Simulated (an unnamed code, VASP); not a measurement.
# One calculation of CdSe, two programs

```
CELL_PARAMETERS angstrom
2.19158 -3.79570 0.00000
2.19158 3.79570 0.00000
0.00000 0.00000 7.15535
ATOMIC_POSITIONS crystal
Cd 0.83337 0.16663 0.99964
Cd 0.16663 0.83337 0.49964
Se 0.16671 0.83329 0.87536
Se 0.83329 0.16671 0.37536
```

Alike in both runs: functional PBE; k mesh 10 × 10 × 6; occupations gaussian, width 0.02 eV; no spin polarisation.

The unnamed code relaxed the structure, and its values are those at the end. VASP's run is a single point on that final structure, the one shown.

```csv
,VASP,unnamed code
version,VASP 6.6.1,unnamed code
potentials or method,"VASP PAW PBE potentials, release 64 (Cd, Se), cutoff 520 eV","scalar-relativistic, plane waves, PAW"
valence electrons in the cell,36,72
```

```tsv
	VASP	unnamed code	unnamed code less VASP
gap on the k mesh at the Fermi level (eV)	0.54	0.54	+0.002
least direct gap on the mesh (eV)	0.54	0.54	+0.002
pressure (GPa)	0.2	0.0	-0.25
```

VASP's potentials hold 36 valence electrons a cell and the unnamed code's 72, so a difference there can come from the potentials and not from the codes.

Cost of the runs:

|  | unnamed code | VASP |
| --- | --- | --- |
| wall time | 6.5 min | not given |
| run on | 1 thread | 1 core |
| processor | AMD EPYC 7R43 (Zen 3) | AMD EPYC 7R13 (Zen 3) |
| launch command | `dft run input.yaml --threads 1 --pin off --max-ram 2560MiB --backend cpu --events-out ev --progress --plain --runs-dir out` | `mpirun -np 1 vasp_std > vasp.out` |

Each time is that of a single run on a host shared with other jobs, which can slow it. The unnamed code's time covers its whole relaxation, of 5 steps. The unnamed code was a development build. These times show the scale of the cost.
